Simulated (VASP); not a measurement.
# TiO2 (I4_1/amd) in VASP: a series of runs

TiO2 is run at these levels: PBE+U; tasks: single point.

Everything below comes from runs of VASP 6.6.1. Logs are shortened: lines on timing, memory, paths and dates and some standing lists are left out, and cuts for length are marked.

## Step 1: The cell of the first run

It takes space group I4_1/amd (No. 141, tetragonal). Conventional cell: a = 3.881 Å, b = 3.881 Å, c = 10.301 Å, α = 90.00°, β = 90.00°, γ = 90.00°. Ti (site symmetry -4m2) has 6 O at 1.99 to 2.11 Å within 2.6 Å. Within 2.6 Å of O (site symmetry 2mm) lie 3 Ti at 1.99 to 2.11 Å and 2 O at 2.55 Å.

## Step 2: Single point, PBE+U

Contents of INCAR:

```
  PREC = Accurate
  ENCUT = 520
  EDIFF = 1E-6
  ISMEAR = 0
  SIGMA = 0.05
  LREAL = F
  LASPH = T
  NELM = 150
  ALGO = Normal
  ISIF = 2
  LWAVE = F
  LCHARG = F
  LMAXMIX = 4
  LDAU = T
  LDAUTYPE = 2
  LDAUL = 2 -1
  LDAUU = 4 0
  LDAUJ = 0 0
  LDAUPRINT = 1
  GGA = PE
  NBANDS = 33
```

Contents of KPOINTS:

```
regular mesh
0
Gamma
  8 8 8
```

Contents of POSCAR:

```
TiO2
1.0
   -1.9404500000      1.9404500000      5.1507000000
    1.9404500000     -1.9404500000      5.1507000000
    1.9404500000      1.9404500000     -5.1507000000
Ti O
2 4
Direct
    0.0000000000      0.0000000000      0.0000000000
    0.7500000000      0.2500000000      0.5000000000
    0.2052277854      0.2052277854      0.0000000000
    0.9552277854      0.4552277854      0.5000000000
    0.5447722146      0.0447722146      0.5000000000
    0.7947722146      0.7947722146      0.0000000000
```

Potentials or basis: VASP PAW PBE potentials, release 64 (Ti_sv, O).

Command:

```
cat potpaw_PBE.64/Ti_sv/POTCAR potpaw_PBE.64/O/POTCAR > POTCAR
mpirun -np 1 vasp_std > vasp.out
```

OUTCAR:

```text
PREC = Accurate
   ENCUT = 520
   EDIFF = 1E-6
   ISMEAR = 0
   LREAL = F
   LASPH = T
   NELM = 150
   ISIF = 2
   GGA = PE

 ion  position               nearest neighbor table
   1  0.000  0.000  0.000-   5 1.99   4 1.99   5 1.99   4 1.99   3 2.11   6 2.11
   2  0.750  0.250  0.500-   6 1.99   3 1.99   6 1.99   3 1.99   4 2.11   5 2.11
   3  0.205  0.205  0.000-   2 1.99   2 1.99   1 2.11
   4  0.955  0.455  0.500-   1 1.99   1 1.99   2 2.11
   5  0.545  0.045  0.500-   1 1.99   1 1.99   2 2.11
   6  0.795  0.795  0.000-   2 1.99   2 1.99   1 2.11

  LATTYP: Found a body centered tetragonal cell.
 ALAT       =     3.8809000000
 C/A-ratio  =     2.6543842923

  Lattice vectors:

 A1 = (  -1.9404500000,   1.9404500000,   5.1507000000)
 A2 = (   1.9404500000,  -1.9404500000,   5.1507000000)
 A3 = (   1.9404500000,   1.9404500000,  -5.1507000000)

Analysis of symmetry for initial positions (statically):
=====================================================================
 Subroutine PRICEL returns:
 Original cell was already a primitive cell.

 Routine SETGRP: Setting up the symmetry group for a
 body centered tetragonal supercell.

 Subroutine GETGRP returns: Found 16 space group operations
 (whereof  8 operations were pure point group operations)
 out of a pool of 16 trial point group operations.

The static configuration has the point symmetry D_2d.
 The point group associated with its full space group is D_4h.

Analysis of symmetry for dynamics (positions and initial velocities):
=====================================================================
 Subroutine PRICEL returns:
 Original cell was already a primitive cell.

 Routine SETGRP: Setting up the symmetry group for a
 body centered tetragonal supercell.

 Subroutine GETGRP returns: Found 16 space group operations
 (whereof  8 operations were pure point group operations)
 out of a pool of 16 trial point group operations.

The dynamic configuration has the point symmetry D_2d.
 The point group associated with its full space group is D_4h.

 Subroutine INISYM returns: Found 16 space group operations
 (whereof  8 operations are pure point group operations),
 and found     1 'primitive' translations

----------------------------------------------------------------------------------------

                                     Primitive cell

  volume of cell :      77.5767

  direct lattice vectors                    reciprocal lattice vectors
    -1.940450000  1.940450000  5.150700000     0.000000000  0.257672189  0.097074184
     1.940450000 -1.940450000  5.150700000     0.257672189  0.000000000  0.097074184
     1.940450000  1.940450000 -5.150700000     0.257672189  0.257672189  0.000000000

  length of vectors
     5.836129102  5.836129102  5.836129102     0.275351329  0.275351329  0.364403505

  position of ions in fractional coordinates (direct lattice)
     0.000000000  0.000000000  0.000000000
     0.750000000  0.250000000  0.500000000
     0.205227785  0.205227785  0.000000000
     0.955227785  0.455227785  0.500000000
     0.544772215  0.044772215  0.500000000
     0.794772215  0.794772215  0.000000000

  ion indices of the primitive-cell ions
   primitive index   ion index
                 1           1
                 2           2
                 3           3
                 4           4
                 5           5
                 6           6

----------------------------------------------------------------------------------------
[... 110 lines left out ...]
 NGX is ok and might be reduce to    48

atom =   1  type =  1  l = 2

 onsite density matrix

spin component  1

  0.1075 -0.0000  0.0000 -0.0000  0.0000
 -0.0000  0.0938  0.0000  0.0000 -0.0000
  0.0000  0.0000  0.2165 -0.0000 -0.0000
 -0.0000  0.0000 -0.0000  0.0938 -0.0000
  0.0000 -0.0000 -0.0000 -0.0000  0.2385

spin component  2

  0.1075 -0.0000  0.0000 -0.0000  0.0000
 -0.0000  0.0938  0.0000  0.0000 -0.0000
  0.0000  0.0000  0.2165 -0.0000 -0.0000
 -0.0000  0.0000 -0.0000  0.0938 -0.0000
  0.0000 -0.0000 -0.0000 -0.0000  0.2385

 occupancies and eigenvectors

  o =  0.0938  v =  0.0000  0.9854 -0.0000 -0.1705  0.0000  0.0000  0.0000  0.0000  0.0000  0.0000      0.0000  0.0000  0.0000  0.0000  0.0000  0.0000  0.0000  0.0000  0.0000  0.0000
  o =  0.0938  v =  0.0000  0.0000  0.0000  0.0000  0.0000  0.0000  0.9854 -0.0000 -0.1705  0.0000      0.0000  0.0000  0.0000  0.0000  0.0000  0.0000  0.0000  0.0000  0.0000  0.0000
  o =  0.0938  v =  0.0000  0.0000  0.0000  0.0000  0.0000  0.0000 -0.1705  0.0000 -0.9854 -0.0000      0.0000  0.0000  0.0000  0.0000  0.0000  0.0000  0.0000  0.0000  0.0000  0.0000
  o =  0.0938  v =  0.0000 -0.1705  0.0000 -0.9854 -0.0000  0.0000  0.0000  0.0000  0.0000  0.0000      0.0000  0.0000  0.0000  0.0000  0.0000  0.0000  0.0000  0.0000  0.0000  0.0000
  o =  0.1075  v =  0.0000  0.0000  0.0000  0.0000  0.0000  1.0000  0.0000  0.0000  0.0000  0.0000      0.0000  0.0000  0.0000  0.0000  0.0000  0.0000  0.0000  0.0000  0.0000  0.0000
  o =  0.1075  v =  1.0000  0.0000  0.0000  0.0000  0.0000  0.0000  0.0000  0.0000  0.0000  0.0000      0.0000  0.0000  0.0000  0.0000  0.0000  0.0000  0.0000  0.0000  0.0000  0.0000
  o =  0.2165  v =  0.0000  0.0000  1.0000 -0.0000 -0.0000  0.0000  0.0000  0.0000  0.0000  0.0000      0.0000  0.0000  0.0000  0.0000  0.0000  0.0000  0.0000  0.0000  0.0000  0.0000
  o =  0.2165  v =  0.0000  0.0000  0.0000  0.0000  0.0000  0.0000  0.0000  1.0000 -0.0000 -0.0000      0.0000  0.0000  0.0000  0.0000  0.0000  0.0000  0.0000  0.0000  0.0000  0.0000
  o =  0.2385  v =  0.0000  0.0000  0.0000  0.0000  0.0000  0.0000 -0.0000 -0.0000  0.0000 -1.0000      0.0000  0.0000  0.0000  0.0000  0.0000  0.0000  0.0000  0.0000  0.0000  0.0000
  o =  0.2385  v =  0.0000 -0.0000 -0.0000  0.0000 -1.0000  0.0000  0.0000  0.0000  0.0000  0.0000      0.0000  0.0000  0.0000  0.0000  0.0000  0.0000  0.0000  0.0000  0.0000  0.0000

atom =   2  type =  1  l = 2

 onsite density matrix

spin component  1

  0.1075 -0.0000  0.0000 -0.0000  0.0000
 -0.0000  0.0938  0.0000  0.0000  0.0000
  0.0000  0.0000  0.2165 -0.0000 -0.0000
 -0.0000  0.0000 -0.0000  0.0938 -0.0000
  0.0000  0.0000 -0.0000 -0.0000  0.2385

spin component  2

  0.1075 -0.0000  0.0000 -0.0000  0.0000
 -0.0000  0.0938  0.0000  0.0000  0.0000
  0.0000  0.0000  0.2165 -0.0000 -0.0000
 -0.0000  0.0000 -0.0000  0.0938 -0.0000
  0.0000  0.0000 -0.0000 -0.0000  0.2385

 occupancies and eigenvectors

  o =  0.0938  v =  0.0000 -0.4418  0.0000 -0.8971  0.0000  0.0000  0.0000  0.0000  0.0000  0.0000      0.0000  0.0000  0.0000  0.0000  0.0000  0.0000  0.0000  0.0000  0.0000  0.0000
  o =  0.0938  v =  0.0000  0.0000  0.0000  0.0000  0.0000  0.0000 -0.4418  0.0000 -0.8971  0.0000      0.0000  0.0000  0.0000  0.0000  0.0000  0.0000  0.0000  0.0000  0.0000  0.0000
  o =  0.0938  v =  0.0000  0.8971 -0.0000 -0.4418 -0.0000  0.0000  0.0000  0.0000  0.0000  0.0000      0.0000  0.0000  0.0000  0.0000  0.0000  0.0000  0.0000  0.0000  0.0000  0.0000
  o =  0.0938  v =  0.0000  0.0000  0.0000  0.0000  0.0000  0.0000  0.8971 -0.0000 -0.4418 -0.0000      0.0000  0.0000  0.0000  0.0000  0.0000  0.0000  0.0000  0.0000  0.0000  0.0000
  o =  0.1075  v =  0.0000  0.0000  0.0000  0.0000  0.0000  1.0000  0.0000  0.0000  0.0000  0.0000      0.0000  0.0000  0.0000  0.0000  0.0000  0.0000  0.0000  0.0000  0.0000  0.0000
  o =  0.1075  v =  1.0000  0.0000  0.0000  0.0000  0.0000  0.0000  0.0000  0.0000  0.0000  0.0000      0.0000  0.0000  0.0000  0.0000  0.0000  0.0000  0.0000  0.0000  0.0000  0.0000
  o =  0.2165  v =  0.0000  0.0000  1.0000 -0.0000  0.0000  0.0000  0.0000  0.0000  0.0000  0.0000      0.0000  0.0000  0.0000  0.0000  0.0000  0.0000  0.0000  0.0000  0.0000  0.0000
  o =  0.2165  v =  0.0000  0.0000  0.0000  0.0000  0.0000  0.0000  0.0000  1.0000 -0.0000  0.0000      0.0000  0.0000  0.0000  0.0000  0.0000  0.0000  0.0000  0.0000  0.0000  0.0000
  o =  0.2385  v =  0.0000  0.0000  0.0000  0.0000  0.0000  0.0000 -0.0000  0.0000 -0.0000 -1.0000      0.0000  0.0000  0.0000  0.0000  0.0000  0.0000  0.0000  0.0000  0.0000  0.0000
  o =  0.2385  v =  0.0000 -0.0000  0.0000 -0.0000 -1.0000  0.0000  0.0000  0.0000  0.0000  0.0000      0.0000  0.0000  0.0000  0.0000  0.0000  0.0000  0.0000  0.0000  0.0000  0.0000

 number of electron      48.0000001 magnetization

 Free energy of the ion-electron system (eV)
  ---------------------------------------------------
  ext. energy  EPLUGINS =         0.00000000
  ---------------------------------------------------
  free energy    TOTEN  =       -48.29775968 eV

  energy without entropy =      -48.29775968  energy(sigma->0) =      -48.29775968

 E-fermi :   2.7867     XC(G=0): -10.1000

 val. band max:        2.5635084575   @ k =  -0.3750   0.3750   0.0000
 cond. band min:       4.9912638205   @ k =   0.0000   0.0000   0.0000
 fundamental gap:      2.4277553630
 Fermi energy:         2.7867142050

 k-point     1 :       0.0000    0.0000    0.0000
  band No.  band energies     occupation
      1     -55.3841      2.00000
      2     -55.3587      2.00000
      3     -31.6464      2.00000
      4     -31.4865      2.00000
      5     -31.4865      2.00000
      6     -31.4542      2.00000
[... 853 lines left out ...]
     32       7.9799      0.00000
     33       8.6563      0.00000

 [... further k-points ...]

------------------------ aborting loop because EDIFF is reached ----------------------------------------

  FORCE on cell =-STRESS in cart. coord.  units (eV):
  Direction    XX          YY          ZZ          XY          YZ          ZX
  --------------------------------------------------------------------------------------
  -------------------------------------------------------------------------------------
  Total       -4.2753953     -4.2753953     -7.5959186      0.0000000      0.0000000      0.0000000
  in kB      -88.2989818    -88.2989818   -156.8771628      0.0000000      0.0000000      0.0000000
  external PRESSURE =    -111.1583755 kB  Pullay stress =       0.0000000 kB

 VOLUME and BASIS-vectors are now :
 -----------------------------------------------------------------------------
  energy-cutoff  :      520.00
  volume of cell :       77.58
      direct lattice vectors                 reciprocal lattice vectors
    -1.940450000  1.940450000  5.150700000     0.000000000  0.257672189  0.097074184
     1.940450000 -1.940450000  5.150700000     0.257672189  0.000000000  0.097074184
     1.940450000  1.940450000 -5.150700000     0.257672189  0.257672189  0.000000000

 POSITION                                       TOTAL-FORCE (eV/Angst)
 -----------------------------------------------------------------------------------
      0.00000      0.00000      0.00000        -0.000000     -0.000000     -0.000000
      0.00000      1.94045      2.57535        -0.000000     -0.000000      0.000000
      0.00000      0.00000      2.11413        -0.000000      0.000000     -0.502938
      0.00000      1.94045      4.68948         0.000000     -0.000000     -0.502938
      0.00000      1.94045      0.46122         0.000000     -0.000000      0.502938
      0.00000      0.00000      8.18727        -0.000000      0.000000      0.502938
 -----------------------------------------------------------------------------------
    total drift:                                0.000000      0.000000     -0.000000

  FREE ENERGIE OF THE ION-ELECTRON SYSTEM (eV)
  ---------------------------------------------------
  free  energy   TOTEN  =       -48.2977596779 eV

  energy  without entropy=      -48.2977596779  energy(sigma->0) =      -48.29775968
```

Wall time 8.8 min (1 thread of Intel Xeon 8259CL, shared host); peak memory 0.35 GiB.

What came out:

| Property | Result |
| --- | --- |
| Free energy | -48.2978 eV |
| Pressure | -11.1 GPa |
| Largest force | 0.503 eV/Å |
| Band gap on the k mesh | 2.43 eV (least direct gap 2.72 eV) |

Forces on the atoms (eV/Å):
```
Ti   0.000  0.000  0.000
Ti   0.000  0.000  0.000
O    0.000  0.000 -0.503
O    0.000  0.000 -0.503
O    0.000  0.000  0.503
O    0.000  0.000  0.503
```

Stress tensor (GPa, compression positive):
```
 -8.83   0.00   0.00
  0.00  -8.83   0.00
  0.00   0.00 -15.69
```

Eigenvalues of the final occupation matrices:
```
    site  spin  trace               eigenvalues
site 1 d     1   0.75  0.09 0.09 0.11 0.22 0.24
site 1 d     2   0.75  0.09 0.09 0.11 0.22 0.24
site 2 d     1   0.75  0.09 0.09 0.11 0.22 0.24
site 2 d     2   0.75  0.09 0.09 0.11 0.22 0.24
```

Caveat: the stress differs along the axes, from -16 to -9 GPa. A k mesh can miss the band edges.

## Step 3: Single point, PBE+U

This run uses another cell than the first one, of 13.02 Å³/atom.

Contents of INCAR:

```
PREC     = Accurate       # precision mode
ENCUT    = 520            # plane-wave cutoff, eV
EDIFF    = 1E-6           # SCF threshold, eV
ISMEAR   = 0              # smearing method
SIGMA    = 0.05           # smearing width, eV
LREAL    = F              # projectors in reciprocal space
LASPH    = T              # aspherical terms in the spheres
NELM     = 150            # most SCF steps
ALGO     = Normal         # electronic algorithm
ISIF     = 2              # what is computed and relaxed
LWAVE    = F              # write WAVECAR
LCHARG   = F              # write CHGCAR
LMAXMIX  = 4              # l up to which the mixer works
LDAU     = T              # DFT+U
LDAUTYPE = 2            
LDAUL    = 2 -1           # shell
LDAUU    = 4 0            # U, eV
LDAUJ    = 0 0          
LDAUPRINT= 1            
GGA      = PE             # functional
NBANDS   = 33             # bands
```

KPOINTS is that of step 2.

Changes to POSCAR since step 2:

```diff
@@ -2,5 +2,5 @@
 1.0
-   -1.9404500000      1.9404500000      5.1507000000
-    1.9404500000     -1.9404500000      5.1507000000
-    1.9404500000      1.9404500000     -5.1507000000
+   -1.9722500000      1.9722500000      5.0203000000
+    1.9722500000     -1.9722500000      5.0203000000
+    1.9722500000      1.9722500000     -5.0203000000
 Ti O
```

Potentials or basis: VASP PAW PBE potentials, release 64 (Ti_sv, O).

Command:

```
cat potpaw_PBE.64/Ti_sv/POTCAR potpaw_PBE.64/O/POTCAR > POTCAR
mpirun -np 1 vasp_std > vasp.out
```

It took 8.5 min on 1 thread of Intel Xeon 8259CL, shared host; peak memory 0.36 GiB.

The run converged. Its results:

| Item | Value |
| --- | --- |
| Free energy | -48.3122 eV |
| Pressure | -12.2 GPa |
| Largest force | 0.266 eV/Å |
| Band gap on the k mesh | 2.40 eV (least direct gap 2.66 eV) |

Forces on the atoms (eV/Å):
```
Ti   0.000  0.000  0.000
Ti   0.000  0.000  0.000
O    0.000  0.000 -0.266
O    0.000  0.000 -0.266
O    0.000  0.000  0.266
O    0.000  0.000  0.266
```

Stress tensor (GPa, compression positive):
```
-11.88   0.00   0.00
  0.00 -11.88   0.00
  0.00   0.00 -12.71
```

Levels at points of the mesh, in eV from the valence-band top:
```tsv
k point	band 22	band 23	band 24	band 25	band 26	band 27
(0.00, 0.00, 0.00)	-0.77	-0.30	-0.30	2.40	2.98	3.89
(0.50, 0.00, 0.00)	-0.94	-0.69	-0.64	3.27	3.42	3.51
(0.50, 0.50, 0.00)	-1.74	-0.04	-0.04	3.29	3.29	3.64
(0.50, 0.50, 0.50)	-1.21	-0.09	-0.09	2.68	2.68	3.73
```

Eigenvalues of the final occupation matrices:
| site | spin | trace | eigenvalues |
| --- | --- | --- | --- |
| site 1 d | 1 | 0.74 | 0.09 0.09 0.10 0.23 0.23 |
| site 1 d | 2 | 0.74 | 0.09 0.09 0.10 0.23 0.23 |
| site 2 d | 1 | 0.74 | 0.09 0.09 0.10 0.23 0.23 |
| site 2 d | 2 | 0.74 | 0.09 0.09 0.10 0.23 0.23 |

Caveat: the cell stands under tension. A k mesh can miss the band edges.

(Continued in part 2 of 2.)
